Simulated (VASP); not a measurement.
# Be3CdO4 in VASP: a series of runs, part 2 of 2

VASP 6.6.1. The steps go on from the part before.

### 3 Single point, PBE

Contents of INCAR:

```
PREC     = Accurate       # precision mode
ENCUT    = 700            # plane-wave cutoff, eV
EDIFF    = 1E-6           # SCF threshold, eV
ISMEAR   = 0              # smearing method
SIGMA    = 0.1            # smearing width, eV
LREAL    = F              # projectors in reciprocal space
LASPH    = T              # aspherical terms in the spheres
NELM     = 120            # most SCF steps
ALGO     = Normal         # electronic algorithm
ISIF     = 2              # what is computed and relaxed
LWAVE    = F              # write WAVECAR
LCHARG   = F              # write CHGCAR
GGA      = PE             # functional
NBANDS   = 35             # bands
GGA_COMPAT= F
```

Contents of KPOINTS:

```
regular mesh
0
Gamma
  4 4 2
```

Contents of POSCAR:

```
Be3CdO4
1.0
    2.8591661207     -0.0000111355      0.0001940399
   -0.0000096394      2.8591042793     -0.0002956159
    0.0008610262     -0.0011907810      8.6866430285
Be Cd O
3 1 4
Direct
    0.4999363985      0.5002119845      0.7089552748
    0.0000439881      0.0000612591      0.4999994240
    0.5001464217      0.4999057444      0.2910436891
   -0.0002807750     -0.0004174577     -0.0000014609
    0.9999899978      0.5001384699      0.6040903020
    0.4998858696      0.0002803874      0.8103817449
    0.5000926320     -0.0000108922      0.3959107382
    1.0001854675      0.4998305045      0.1896202878
```

Potentials or basis: VASP PAW PBE potentials, release 64 (Be, Cd_sv_GW, O).

Started as:

```console
> cat potpaw_PBE.64/Be/POTCAR potpaw_PBE.64/Cd_sv_GW/POTCAR potpaw_PBE.64/O/POTCAR > POTCAR
> mpirun -np 1 vasp_std > vasp.out
```

OUTCAR:

```text
PREC = Accurate
   ENCUT = 700
   EDIFF = 1E-6
   ISMEAR = 0
   LREAL = F
   LASPH = T
   NELM = 120
   ISIF = 2
   GGA = PE

 ion  position               nearest neighbor table
   1  0.500  0.500  0.709-   6 1.68   6 1.68   5 1.70   5 1.70
   2  0.000  0.000  0.500-   5 1.69   5 1.69   7 1.69   7 1.69
   3  0.500  0.500  0.291-   8 1.68   8 1.68   7 1.70   7 1.70
   4  1.000  1.000  1.000-   8 2.18   6 2.18   6 2.18   8 2.18
   5  1.000  0.500  0.604-   2 1.69   2 1.69   1 1.70   1 1.70
   6  0.500  0.000  0.810-   1 1.68   1 1.68   4 2.18   4 2.18
   7  0.500  1.000  0.396-   2 1.69   2 1.69   3 1.70   3 1.70
   8  0.000  0.500  0.190-   3 1.68   3 1.68   4 2.18   4 2.18

  LATTYP: Found a triclinic cell.
 ALAT       =     2.8591042946
 B/A-ratio  =     1.4142237118
 C/A-ratio  =     3.0382393427
 COS(alpha) =     0.0000519621
 COS(beta)  =     0.0002404768
 COS(gamma) =     0.7070965635

  Lattice vectors:

 A1 = (  -0.0000096394,   2.8591042793,  -0.0002956159)
 A2 = (   2.8591564813,   2.8590931438,  -0.0001015760)
 A3 = (  -0.0008610262,   0.0011907810,  -8.6866430285)

Analysis of symmetry for initial positions (statically):
=====================================================================
 Subroutine PRICEL returns:
 Original cell was already a primitive cell.

 Routine SETGRP: Setting up the symmetry group for a
 triclinic supercell.

 Subroutine GETGRP returns: Found  1 space group operations
 (whereof  1 operations were pure point group operations)
 out of a pool of  2 trial point group operations.

The static configuration has the point symmetry C_1 .

Analysis of symmetry for dynamics (positions and initial velocities):
=====================================================================
 Subroutine PRICEL returns:
 Original cell was already a primitive cell.
[... 156 lines left out ...]
  Fermi-wavevector in a.u.,A,eV,Ry     =   1.456435  2.752263 28.860710  2.121202
  Thomas-Fermi vector in A             =   2.573353
   LORBIT       =      0    0 simple, 1 ext, 2 COOP (PROOUT), +10 PAW based schemes
   GGA     = PE    functional components
   LHFCALC =     F    Hartree Fock is set to
   AEXX    =    0.0000 exact exchange contribution
   IVDW    =     0    specifies the selected vdW correction
   LEPSILON=     F    determine dielectric tensor
   LRPA    =     F    only Hartree local field effects (RPA)
 non-spin polarized calculation
 Gauss-broadening in eV      SIGMA  =   0.10
  energy-cutoff  :      700.00
  volume of cell :       71.01
 maximum number of plane-waves:      3024
 NGX is ok and might be reduce to    28

 number of electron      50.0000010 magnetization

 Free energy of the ion-electron system (eV)
  ---------------------------------------------------
  ext. energy  EPLUGINS =         0.00000000
  ---------------------------------------------------
  free energy    TOTEN  =       -49.28043847 eV

  energy without entropy =      -49.28043847  energy(sigma->0) =      -49.28043847

 E-fermi :   4.5366     XC(G=0): -11.2183

 val. band max:        4.0156181780   @ k =   0.0000   0.0000   0.0000
 cond. band min:       5.8128638850   @ k =   0.0000   0.0000   0.0000
 fundamental gap:      1.7972457070
 Fermi energy:         4.5365594410

 k-point     1 :       0.0000    0.0000    0.0000
  band No.  band energies     occupation
      1     -97.1770      2.00000
      2     -58.3022      2.00000
      3     -58.3022      2.00000
      4     -58.0976      2.00000
      5     -14.4263      2.00000
      6     -13.7969      2.00000
[... 749 lines left out ...]
     34      18.9949      0.00000
     35      19.5674      0.00000

------------------------ aborting loop because EDIFF is reached ----------------------------------------

  FORCE on cell =-STRESS in cart. coord.  units (eV):
  Direction    XX          YY          ZZ          XY          YZ          ZX
  --------------------------------------------------------------------------------------
  -------------------------------------------------------------------------------------
  Total       -0.0243378     -0.0220627     -0.0212921      0.0001806      0.0026069     -0.0021767
  in kB       -0.5491249     -0.4977928     -0.4804058      0.0040743      0.0588182     -0.0491121
  external PRESSURE =      -0.5091078 kB  Pullay stress =       0.0000000 kB

 VOLUME and BASIS-vectors are now :
 -----------------------------------------------------------------------------
  energy-cutoff  :      700.00
  volume of cell :       71.01
      direct lattice vectors                 reciprocal lattice vectors
     2.859166121 -0.000011136  0.000194040     0.349752328  0.000001176 -0.000034668
    -0.000009639  2.859104279 -0.000295616     0.000001359  0.349759896  0.000047946
     0.000861026 -0.001190781  8.686643029    -0.000007813  0.000011903  0.115119272

 POSITION                                       TOTAL-FORCE (eV/Angst)
 -----------------------------------------------------------------------------------
      1.43001      1.42931      6.15839         0.000094     -0.000095      0.000276
      0.00056     -0.00042      4.34332        -0.000070      0.000048      0.000031
      1.43025      1.42893      2.52814        -0.000228      0.000195     -0.000181
      2.85921      2.85671      8.68653         0.000408      0.000654      0.000132
      2.85965      1.42922      5.24756         0.000074     -0.000309      0.000366
      1.42995     -0.00017      7.03959        -0.000022     -0.000423      0.002307
      1.43018      2.85860      3.43894        -0.000145     -0.000060     -0.000412
      0.00069      1.42884      1.64702        -0.000111     -0.000010     -0.002518
 -----------------------------------------------------------------------------------
    total drift:                                0.000043      0.000092      0.000031

  FREE ENERGIE OF THE ION-ELECTRON SYSTEM (eV)
  ---------------------------------------------------
  free  energy   TOTEN  =       -49.2804384659 eV

  energy  without entropy=      -49.2804384659  energy(sigma->0) =      -49.28043847
```

OSZICAR:

```text
N       E                     dE             d eps       ncg     rms          rms(c)
DAV:   1     0.848759011356E+03    0.84876E+03   -0.30669E+04  1400   0.208E+03
DAV:   2     0.511734483427E+02   -0.79759E+03   -0.71667E+03  1409   0.635E+02
DAV:   3    -0.512316062424E+02   -0.10241E+03   -0.10021E+03  2133   0.255E+02
DAV:   4    -0.559065699230E+02   -0.46750E+01   -0.46587E+01  2088   0.597E+01
DAV:   5    -0.560447331613E+02   -0.13816E+00   -0.13810E+00  2016   0.990E+00    0.206E+01
DAV:   6    -0.495080385486E+02    0.65367E+01   -0.18132E+01  2256   0.717E+01    0.189E+01
DAV:   7    -0.494316106602E+02    0.76428E-01   -0.20557E+00  1936   0.118E+01    0.139E+01
DAV:   8    -0.493443873841E+02    0.87223E-01   -0.12648E+00  2040   0.124E+01    0.201E+00
DAV:   9    -0.492873061299E+02    0.57081E-01   -0.30790E-01  2077   0.637E+00    0.896E-01
DAV:  10    -0.492815966976E+02    0.57094E-02   -0.42730E-02  2032   0.169E+00    0.233E-01
DAV:  11    -0.492805948082E+02    0.10019E-02   -0.45751E-03  2322   0.892E-01    0.172E-01
DAV:  12    -0.492804213706E+02    0.17344E-03   -0.82163E-04  1976   0.311E-01    0.384E-02
DAV:  13    -0.492804365145E+02   -0.15144E-04   -0.11430E-04  1826   0.910E-02    0.143E-02
DAV:  14    -0.492804377328E+02   -0.12183E-05   -0.56967E-06  1888   0.325E-02    0.528E-03
DAV:  15    -0.492804384659E+02   -0.73316E-06   -0.31479E-06  1704   0.121E-02
   1 F= -.49280438E+02 E0= -.49280438E+02  d E =-.589905E-14
```

It took 82 s on 1 thread of Intel Xeon Platinum 8488C (Sapphire Rapids), shared host; peak memory 0.29 GiB.

What came out:

```
Free energy            : -49.2804 eV
Pressure               : -0.1 GPa
Band gap on the k mesh : 1.80 eV
```

Forces in eV/Å, atoms in the order of the input:
```
Be   0.000  0.000  0.000
Be   0.000  0.000  0.000
Be   0.000  0.000  0.000
Cd   0.000  0.001  0.000
O    0.000  0.000  0.000
O    0.000  0.000  0.002
O    0.000  0.000  0.000
O    0.000  0.000 -0.003
```

Caveat: the k points lie up to 0.55 Å⁻¹ apart. A k mesh can miss the band edges.
